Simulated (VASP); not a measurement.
# LiH16ClO8 in VASP: single point with LDA

Aim: the single point of LiH16ClO8 with LDA.

Program: VASP 6.6.1. These are calculated values, not measurements. Logs are shortened: lines on timing, memory, paths and dates and some standing lists are left out, and cuts for length are marked.

## (1) The cell of the first run

The cell holds a disordered packing, 26 atoms: a = 6.573 Å, b = 6.573 Å, c = 6.573 Å, α = 90.00°, β = 90.00°, γ = 90.00°.

## (2) Single point, LDA

The input, INCAR:

```
SYSTEM = LiH16ClO8
PREC = Accurate ; ENCUT = 650
EDIFF = 1E-6 ; ISMEAR = -1
SIGMA = 0.02 ; LREAL = .False.
LASPH = .True. ; NELM = 120
ALGO = Normal ; ISIF = 2
LWAVE = .False. ; LCHARG = .True.
LELF = .True. ; LVHAR = .True.
NBANDS = 56 ; GGA_COMPAT = .False.
```

The input, KPOINTS:

```
regular mesh
0
Gamma
  1 1 1
  0 0 0
```

The input, POSCAR:

```
LiH16ClO8
1.0
    6.5731380000      0.0000000000      0.0000000000
    0.0000000000      6.5731380000      0.0000000000
    0.0000000000      0.0000000000      6.5731380000
O H Li Cl
8 16 1 1
Direct
    0.1135378567      0.2485114416      0.6506937782
    0.8310186094     -0.0058723855      0.6340959219
    0.1695080797      0.6089024755     -0.0534143662
    0.7467970397      0.6007937153      0.5178196472
    0.3791187710      0.6751113395      0.6185477925
    0.9685936915      0.2030384879      0.0815287919
    0.8230619835      0.8431893564      1.0100350852
    0.4992136176      0.0760063154      0.4628230839
    0.0839629413      0.3758174558      0.5858389098
    0.0045792436      0.1460641782      0.6463123093
    0.6963797200      0.0576284873      0.5704581282
    0.7968340236     -0.0581001038      0.7732684146
    0.2434910084      0.6513935962     -0.1860450823
    0.2599823707      0.6030605169      0.0612492846
    0.7964080474      0.7477859129      0.5009783759
    0.7521673819      0.5337481124      0.3821614577
    0.3568158770      0.8116823350      0.5714013611
    0.5299447539      0.6282691768      0.5832526261
    0.8543864437      0.2980159552      0.1134465760
    0.9061729725      0.0671825238      0.0554529663
    0.7138447420      0.7460667949      1.0679069875
    0.9347285878      0.7528063461      1.0037367236
    0.3725617810      0.1516779353      0.5361670484
    0.5044774657      0.1633009987      0.3385141161
    0.1686713408      0.3221292479      0.9185414942
    0.5530235331      0.4025322456      1.1106567366
```

Potentials or basis: VASP PAW LDA potentials, release 64 (O, H, Li_sv, Cl).

Run with:

```
$ cat potpaw_LDA.64/O/POTCAR potpaw_LDA.64/H/POTCAR potpaw_LDA.64/Li_sv/POTCAR potpaw_LDA.64/Cl/POTCAR > POTCAR
$ mpirun -np 1 vasp_gam > vasp.out
```

OUTCAR:

```text
SYSTEM = LiH16ClO8
   PREC = Accurate
   ENCUT = 650
   EDIFF = 1E-6
   ISMEAR = -1
   LREAL = .False.
   LASPH = .True.
   NELM = 120
   ISIF = 2

 ion  position               nearest neighbor table
   1  0.114  0.249  0.651-   9 0.96  10 0.98  25 1.86
   2  0.831  0.994  0.634-  12 1.00  11 1.06
   3  0.170  0.609  0.947-  14 0.96  13 1.04  25 1.89
   4  0.747  0.601  0.518-  16 1.00  15 1.03
   5  0.379  0.675  0.619-  17 0.96  18 1.06
   6  0.969  0.203  0.082-  20 1.00  19 1.00  25 1.87
   7  0.823  0.843  0.010-  22 0.95  21 1.03
   8  0.499  0.076  0.463-  24 1.00  23 1.08
   9  0.084  0.376  0.586-   1 0.96
  10  0.005  0.146  0.646-   1 0.98
  11  0.696  0.058  0.570-   2 1.06
  12  0.797  0.942  0.773-   2 1.00
  13  0.243  0.651  0.814-   3 1.04
  14  0.260  0.603  0.061-   3 0.96
[... 8 lines left out ...]
  23  0.373  0.152  0.536-   8 1.08
  24  0.504  0.163  0.339-   8 1.00
  25  0.169  0.322  0.919-   1 1.86   6 1.87   3 1.89
  26  0.553  0.403  0.111-

  LATTYP: Found a simple cubic cell.
 ALAT       =     6.5731380000

  Lattice vectors:

 A1 = (   6.5731380000,   0.0000000000,   0.0000000000)
 A2 = (   0.0000000000,   6.5731380000,   0.0000000000)
 A3 = (   0.0000000000,   0.0000000000,   6.5731380000)

Analysis of symmetry for initial positions (statically):
=====================================================================
 Subroutine PRICEL returns:
 Original cell was already a primitive cell.

 Routine SETGRP: Setting up the symmetry group for a
 simple cubic supercell.

 Subroutine GETGRP returns: Found  1 space group operations
 (whereof  1 operations were pure point group operations)
 out of a pool of 48 trial point group operations.

The static configuration has the point symmetry C_1 .

Analysis of symmetry for dynamics (positions and initial velocities):
=====================================================================
 Subroutine PRICEL returns:
 Original cell was already a primitive cell.

 Routine SETGRP: Setting up the symmetry group for a
 simple cubic supercell.

 Subroutine GETGRP returns: Found  1 space group operations
 (whereof  1 operations were pure point group operations)
 out of a pool of 48 trial point group operations.

The dynamic configuration has the point symmetry C_1 .

 Subroutine INISYM returns: Found  1 space group operations
 (whereof  1 operations are pure point group operations),
 and found     1 'primitive' translations

----------------------------------------------------------------------------------------

                                     Primitive cell

  volume of cell :     283.9999

  direct lattice vectors                    reciprocal lattice vectors
     6.573138000  0.000000000  0.000000000     0.152134338  0.000000000  0.000000000
     0.000000000  6.573138000  0.000000000     0.000000000  0.152134338  0.000000000
     0.000000000  0.000000000  6.573138000     0.000000000  0.000000000  0.152134338

  length of vectors
     6.573138000  6.573138000  6.573138000     0.152134338  0.152134338  0.152134338

  position of ions in fractional coordinates (direct lattice)
     0.113537857  0.248511442  0.650693778
     0.831018609  0.994127615  0.634095922
     0.169508080  0.608902476  0.946585634
     0.746797040  0.600793715  0.517819647
     0.379118771  0.675111339  0.618547793
     0.968593691  0.203038488  0.081528792
[... 18 lines left out ...]
     0.168671341  0.322129248  0.918541494
     0.553023533  0.402532246  0.110656737

  ion indices of the primitive-cell ions
   primitive index   ion index
                 1           1
                 2           2
                 3           3
                 4           4
                 5           5
                 6           6
[... 18 lines left out ...]
                25          25
                26          26

----------------------------------------------------------------------------------------

 KPOINTS: regular mesh

Automatic generation of k-mesh.
 Grid dimensions read from file:
 generate k-points for:    1    1    1

 Generating k-lattice:

  Cartesian coordinates                     Fractional coordinates (reciprocal lattice)
     0.152134338  0.000000000  0.000000000     1.000000000  0.000000000  0.000000000
     0.000000000  0.152134338  0.000000000     0.000000000  1.000000000  0.000000000
     0.000000000  0.000000000  0.152134338     0.000000000  0.000000000  1.000000000

  Length of vectors
     0.152134338  0.152134338  0.152134338

  Shift w.r.t. Gamma in fractional coordinates (k-lattice)
     0.000000000  0.000000000  0.000000000

 Subroutine IBZKPT returns following result:
 ===========================================

 Found      1 irreducible k-points:

 Following reciprocal coordinates:
            Coordinates               Weight
  0.000000  0.000000  0.000000      1.000000
   k-points           NKPTS =      1   k-points in BZ     NKDIM =      1   number of bands    NBANDS=     56
   number of dos      NEDOS =    301   number of ions     NIONS =     26
   total plane-waves  NPLWV = 175616
   dimension x,y,z NGX =    56 NGY =   56 NGZ =   56
   dimension x,y,z NGXF=   112 NGYF=  112 NGZF=  112
   ions per type =               8  16   1   1
   NGX,Y,Z   is equivalent  to a cutoff of  14.16, 14.16, 14.16 a.u.
   NGXF,Y,Z  is equivalent  to a cutoff of  28.33, 28.33, 28.33 a.u.
 SYSTEM =  LiH16ClO8
   PREC   = accura    normal or accurate (medium, high low for compatibility)
   ISTART =      0    job   : 0-new  1-cont  2-samecut
   ICHARG =      2    charge: 1-file 2-atom 10-const
   ISPIN  =      1    spin polarized calculation?
   LNONCOLLINEAR =      F non collinear calculations
   LSORBIT =      F    spin-orbit coupling
   LASPH  =      T    aspherical Exc in radial PAW
   ENCUT  =  650.0 eV  47.77 Ry    6.91 a.u.  13.66 13.66 13.66*2*pi/ulx,y,z
   NELM   =    120;   NELMIN=  2; NELMDL= -5     # of ELM steps
   EDIFF  = 0.1E-05   stopping-criterion for ELM
   LREAL  =      F    real-space projection
   EDIFFG = 0.1E-04   stopping-criterion for IOM
   NSW    =      0    number of steps for IOM
   IBRION =     -1    ionic relax: 0-MD 1-quasi-New 2-CG
   NFREE  =      0    steps in history (QN), initial steepest desc. (CG)
   ISIF   =      2    stress and relaxation
   ISYM   =      2    0-nonsym 1-usesym 2-fastsym
   POTIM  = 0.5000    time-step for ionic-motion
   TEBEG  =    0.0;   TEEND  =   0.0 temperature during run
   PSTRESS=    0.0 pullay stress
   NELECT =      74.0000    total number of electrons
   NUPDOWN=      -1.0000    fix difference up-down
   EMIN   =  10.00;   EMAX   =-10.00  energy-range for DOS
   EFERMI =   0.00;   METHOD = LEGACY
   ISMEAR =    -1;   SIGMA  =   0.02  broadening in eV -4-tet -1-fermi 0-gaus
   EFERMI_NEDOS =   21; number of points for ismear=-14 and -15
   IALGO  =     38    algorithm
   IMIX   =      4    mixing-type and parameters
     AMIX     =   0.40;   BMIX     =  1.00
     AMIX_MAG =   1.60;   BMIX_MAG =  1.00
  volume/ion in A,a.u.               =      10.92        73.71
  Fermi-wavevector in a.u.,A,eV,Ry     =   1.045633  1.975960 14.875910  1.093349
  Thomas-Fermi vector in A             =   2.180437
   LORBIT       =      0    0 simple, 1 ext, 2 COOP (PROOUT), +10 PAW based schemes
   GGA     = CA    functional components
   LHFCALC =     F    Hartree Fock is set to
   AEXX    =    0.0000 exact exchange contribution
   IVDW    =     0    specifies the selected vdW correction
   LEPSILON=     F    determine dielectric tensor
   LRPA    =     F    only Hartree local field effects (RPA)
 non-spin polarized calculation
  energy-cutoff  :      650.00
  volume of cell :      284.00
 maximum number of plane-waves:      5390
 NGX is ok and might be reduce to    54

 number of electron      74.0000009 magnetization

 Free energy of the ion-electron system (eV)
  ---------------------------------------------------
  ext. energy  EPLUGINS =         0.00000000
  ---------------------------------------------------
  free energy    TOTEN  =      -132.45720785 eV

  energy without entropy =     -132.45720785  energy(sigma->0) =     -132.45720785

 E-fermi :  -2.7573     XC(G=0):  -7.3758

 val. band max:       -3.2565863557   @ k =   0.0000   0.0000   0.0000
 cond. band min:       0.9763159502   @ k =   0.0000   0.0000   0.0000
 fundamental gap:      4.2329023060
 Fermi energy:        -2.7572589170

 k-point     1 :       0.0000    0.0000    0.0000
  band No.  band energies     occupation
      1     -44.4358      2.00000
      2     -22.4831      2.00000
      3     -22.0471      2.00000
      4     -21.7719      2.00000
      5     -21.6598      2.00000
      6     -21.5945      2.00000
[... 41 lines left out ...]
     48       6.2405      0.00000
     49       6.5363      0.00000
 [bands above 49 left out]

------------------------ aborting loop because EDIFF is reached ----------------------------------------

  FORCE on cell =-STRESS in cart. coord.  units (eV):
  Direction    XX          YY          ZZ          XY          YZ          ZX
  --------------------------------------------------------------------------------------
  -------------------------------------------------------------------------------------
  Total       -3.6671437     -1.9208629     -1.8741985      0.5084361     -0.2967566      2.8107864
  in kB      -20.6880834    -10.8364917    -10.5732361      2.8683273     -1.6741437     15.8569688
  external PRESSURE =     -14.0326037 kB  Pullay stress =       0.0000000 kB

 VOLUME and BASIS-vectors are now :
 -----------------------------------------------------------------------------
  energy-cutoff  :      650.00
  volume of cell :      284.00
      direct lattice vectors                 reciprocal lattice vectors
     6.573138000  0.000000000  0.000000000     0.152134338  0.000000000  0.000000000
     0.000000000  6.573138000  0.000000000     0.000000000  0.152134338  0.000000000
     0.000000000  0.000000000  6.573138000     0.000000000  0.000000000  0.152134338

 POSITION                                       TOTAL-FORCE (eV/Angst)
 -----------------------------------------------------------------------------------
      0.74630      1.63350      4.27710         2.850869      0.451628      0.618135
      5.46240      6.53454      4.16800        -0.734643      0.053367     -0.347822
      1.11420      4.00240      6.22204        -1.573936      0.159848     -0.932907
      4.90880      3.94910      3.40370         0.609557      0.610952     -0.720389
      2.49200      4.43760      4.06580         0.069641     -1.140383      0.696855
      6.36670      1.33460      0.53590         0.238512      0.537817      0.121853
[... 18 lines left out ...]
      1.10870      2.11740      6.03770        -0.130267     -0.180053      0.234472
      3.63510      2.64590      0.72736         0.081811      0.252694      0.327430
 -----------------------------------------------------------------------------------
    total drift:                                0.001104     -0.001513     -0.000631

  FREE ENERGIE OF THE ION-ELECTRON SYSTEM (eV)
  ---------------------------------------------------
  free  energy   TOTEN  =      -132.4572078488 eV

  energy  without entropy=     -132.4572078487  energy(sigma->0) =     -132.45720785
```

Run time: 33 s. Hardware: 1 thread of Intel Xeon 8481C, shared host; peak memory 0.32 GiB.

What came out:

| Item | Value |
| --- | --- |
| Free energy | -132.4572 eV |
| Pressure | -1.4 GPa |
| Largest force | 3.400 eV/Å |

Forces on the atoms (eV/Å):
```
O    2.851  0.452  0.618
O   -0.735  0.053 -0.348
O   -1.574  0.160 -0.933
O    0.610  0.611 -0.720
O    0.070 -1.140  0.697
O    0.239  0.538  0.122
O   -3.269 -0.196  0.915
O   -2.679  1.743  0.981
H   -0.503  0.595 -0.584
H   -1.710 -0.941 -0.477
H    0.713 -0.593  0.425
H    0.100 -0.050 -0.146
H    0.686 -0.199  0.314
H    1.174  0.187  0.553
H   -0.229 -0.730  0.559
H   -0.423  0.163  0.284
H    0.355  0.761 -0.635
H   -0.842  0.581  0.108
H    0.014 -0.497 -0.290
H   -0.164  0.037  0.299
H    0.712  1.133 -0.717
H    2.647 -1.557 -0.542
H    1.649 -1.197 -0.776
H    0.358  0.015 -0.270
Li  -0.130 -0.180  0.234
Cl   0.082  0.253  0.327
```

Caveat: the k points lie up to 0.96 Å⁻¹ apart, too coarse for converged energies, forces and pressures; the atoms stand as in a frame of molecular dynamics.
